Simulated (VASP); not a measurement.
# BaS (Fm-3m) in VASP: single point with PBE

Aim: the single point of BaS with PBE.

Program: VASP 6.6.1. These are calculated values, not measurements. Logs are shortened: lines on timing, memory, paths and dates and some standing lists are left out, and cuts for length are marked.

## 1. The cell of the first run

Symmetry: Fm-3m, No. 225, cubic system. The conventional cell has a = 6.429 Å, b = 6.429 Å, c = 6.429 Å, α = 90.00°, β = 90.00°, γ = 90.00°. Ba (site symmetry m-3m) has 6 S at 3.21 Å within 4.2 Å. S (site symmetry m-3m) has 6 Ba at 3.21 Å within 4.2 Å.

## 2. Single point, PBE

File INCAR:

```
SYSTEM = BaS
ALGO = Normal
EDIFF = 1E-6
ENCUT = 500
GGA = PE
GGA_COMPAT = .FALSE.
ISIF = 2
ISMEAR = 0
LASPH = .TRUE.
LCHARG = .FALSE.
LREAL = .FALSE.
LWAVE = .FALSE.
NBANDS = 15
NELM = 120
PREC = Accurate
SIGMA = 0.01
```

File KPOINTS:

```
k-points
0
G
  4 4 4
  0 0 0
```

File POSCAR:

```
BaS
1.0
    0.0000000000      3.2146970798      3.2146970798
    3.2146970798      0.0000000000      3.2146970798
    3.2146970798      3.2146970798      0.0000000000
Ba S
1 1
Direct
    0.0000000000      0.0000000000      0.0000000000
    0.5000000000      0.5000000000      0.5000000000
```

Potentials or basis: VASP PAW PBE potentials, release 64 (Ba_sv, S).

Command:

```
cat potpaw_PBE.64/Ba_sv/POTCAR potpaw_PBE.64/S/POTCAR > POTCAR
mpirun -np 1 vasp_std > vasp.out
```

OUTCAR:

```text
SYSTEM = BaS
   EDIFF = 1E-6
   ENCUT = 500
   GGA = PE
   ISIF = 2
   ISMEAR = 0
   LASPH = .TRUE.
   LREAL = .FALSE.
   NELM = 120
   PREC = Accurate

 ion  position               nearest neighbor table
   1  0.000  0.000  0.000-   2 3.21   2 3.21   2 3.21   2 3.21   2 3.21   2 3.21
   2  0.500  0.500  0.500-   1 3.21   1 3.21   1 3.21   1 3.21   1 3.21   1 3.21

  LATTYP: Found a face centered cubic cell.
 ALAT       =     6.4293941596

  Lattice vectors:

 A1 = (   0.0000000000,   3.2146970798,   3.2146970798)
 A2 = (   3.2146970798,   0.0000000000,   3.2146970798)
 A3 = (   3.2146970798,   3.2146970798,   0.0000000000)

Analysis of symmetry for initial positions (statically):
=====================================================================
 Subroutine PRICEL returns:
 Original cell was already a primitive cell.

 Routine SETGRP: Setting up the symmetry group for a
 face centered cubic supercell.

 Subroutine GETGRP returns: Found 48 space group operations
 (whereof 48 operations were pure point group operations)
 out of a pool of 48 trial point group operations.

The static configuration has the point symmetry O_h .

Analysis of symmetry for dynamics (positions and initial velocities):
=====================================================================
 Subroutine PRICEL returns:
 Original cell was already a primitive cell.

 Routine SETGRP: Setting up the symmetry group for a
 face centered cubic supercell.

 Subroutine GETGRP returns: Found 48 space group operations
 (whereof 48 operations were pure point group operations)
 out of a pool of 48 trial point group operations.

The dynamic configuration has the point symmetry O_h .

 Subroutine INISYM returns: Found 48 space group operations
 (whereof 48 operations are pure point group operations),
 and found     1 'primitive' translations

----------------------------------------------------------------------------------------

                                     Primitive cell

  volume of cell :      66.4431

  direct lattice vectors                    reciprocal lattice vectors
     0.000000000  3.214697080  3.214697080    -0.155535650  0.155535650  0.155535650
     3.214697080  0.000000000  3.214697080     0.155535650 -0.155535650  0.155535650
     3.214697080  3.214697080  0.000000000     0.155535650  0.155535650 -0.155535650

  length of vectors
     4.546268209  4.546268209  4.546268209     0.269395648  0.269395648  0.269395648
[... 73 lines left out ...]
   TEBEG  =    0.0;   TEEND  =   0.0 temperature during run
   PSTRESS=    0.0 pullay stress
   NELECT =      16.0000    total number of electrons
   NUPDOWN=      -1.0000    fix difference up-down
   EMIN   =  10.00;   EMAX   =-10.00  energy-range for DOS
   EFERMI =   0.00;   METHOD = LEGACY
   ISMEAR =     0;   SIGMA  =   0.01  broadening in eV -4-tet -1-fermi 0-gaus
   EFERMI_NEDOS =   21; number of points for ismear=-14 and -15
   IALGO  =     38    algorithm
   IMIX   =      4    mixing-type and parameters
     AMIX     =   0.40;   BMIX     =  1.00
     AMIX_MAG =   1.60;   BMIX_MAG =  1.00
  volume/ion in A,a.u.               =      33.22       224.19
  Fermi-wavevector in a.u.,A,eV,Ry     =   1.018509  1.924702 14.114141  1.037360
  Thomas-Fermi vector in A             =   2.151970
   LORBIT       =      0    0 simple, 1 ext, 2 COOP (PROOUT), +10 PAW based schemes
   GGA     = PE    functional components
   LHFCALC =     F    Hartree Fock is set to
   AEXX    =    0.0000 exact exchange contribution
   IVDW    =     0    specifies the selected vdW correction
   LEPSILON=     F    determine dielectric tensor
   LRPA    =     F    only Hartree local field effects (RPA)
 non-spin polarized calculation
 Gauss-broadening in eV      SIGMA  =   0.01
  energy-cutoff  :      500.00
  volume of cell :       66.44
 maximum number of plane-waves:      1708
 NGX is ok and might be reduce to    36

 number of electron      16.0000002 magnetization

 Free energy of the ion-electron system (eV)
  ---------------------------------------------------
  ext. energy  EPLUGINS =         0.00000000
  ---------------------------------------------------
  free energy    TOTEN  =       -10.18785536 eV

  energy without entropy =      -10.18785536  energy(sigma->0) =      -10.18785536

 E-fermi :   1.4131     XC(G=0):  -8.5429

 val. band max:        1.3592349394   @ k =   0.0000   0.0000   0.0000
 cond. band min:       3.4936221278   @ k =   0.5000   0.5000   0.0000
 fundamental gap:      2.1343871885
 Fermi energy:         1.4131330937

 k-point     1 :       0.0000    0.0000    0.0000
  band No.  band energies     occupation
      1     -24.7860      2.00000
      2      -9.8432      2.00000
      3      -9.8432      2.00000
      4      -9.8432      2.00000
      5      -8.9702      2.00000
      6       1.3592      2.00000
      7       1.3592      2.00000
      8       1.3592      2.00000
      9       4.8604      0.00000
     10       5.2189      0.00000
     11       5.2189      0.00000
     12       5.2189      0.00000
     13       6.1243      0.00000
     14       6.1243      0.00000
[... 113 lines left out ...]
      2     -10.3236      2.00000
      3     -10.1593      2.00000
      4     -10.1593      2.00000
      5      -8.3890      2.00000
      6       0.2702      2.00000
      7       0.8568      2.00000
      8       0.8568      2.00000
      9       5.6233      0.00000
     10       5.6233      0.00000
     11       7.5488      0.00000
     12       8.1505      0.00000
     13       8.7633      0.00000
     14      10.7143      0.00000
     15      11.8455      0.00000

------------------------ aborting loop because EDIFF is reached ----------------------------------------

  FORCE on cell =-STRESS in cart. coord.  units (eV):
  Direction    XX          YY          ZZ          XY          YZ          ZX
  --------------------------------------------------------------------------------------
  -------------------------------------------------------------------------------------
  Total        0.2341663      0.2341663      0.2341663      0.0000000     -0.0000000      0.0000000
  in kB        5.6465721      5.6465721      5.6465721      0.0000000     -0.0000000      0.0000000
  external PRESSURE =       5.6465721 kB  Pullay stress =       0.0000000 kB

 VOLUME and BASIS-vectors are now :
 -----------------------------------------------------------------------------
  energy-cutoff  :      500.00
  volume of cell :       66.44
      direct lattice vectors                 reciprocal lattice vectors
     0.000000000  3.214697080  3.214697080    -0.155535650  0.155535650  0.155535650
     3.214697080  0.000000000  3.214697080     0.155535650 -0.155535650  0.155535650
     3.214697080  3.214697080  0.000000000     0.155535650  0.155535650 -0.155535650

 POSITION                                       TOTAL-FORCE (eV/Angst)
 -----------------------------------------------------------------------------------
      0.00000      0.00000      0.00000         0.000000      0.000000      0.000000
      3.21470      3.21470      3.21470        -0.000000     -0.000000     -0.000000
 -----------------------------------------------------------------------------------
    total drift:                                0.000000      0.000000      0.000000

  FREE ENERGIE OF THE ION-ELECTRON SYSTEM (eV)
  ---------------------------------------------------
  free  energy   TOTEN  =       -10.1878553584 eV

  energy  without entropy=      -10.1878553584  energy(sigma->0) =      -10.18785536
```

It took 10 s on 1 thread of Intel Xeon Platinum 8375C at 2.90GHz (Ice Lake), shared host; peak memory 0.19 GiB.

Results:

```yaml
Free_energy: -10.1879 eV
Pressure: 0.6 GPa
Band_gap_on_the_k_mesh: 2.13 eV (least direct gap 2.28 eV)
```

Caveat: the k points lie up to 0.42 Å⁻¹ apart; spin-orbit coupling is left out, which moves the levels of the heavy elements. A k mesh can miss the band edges.
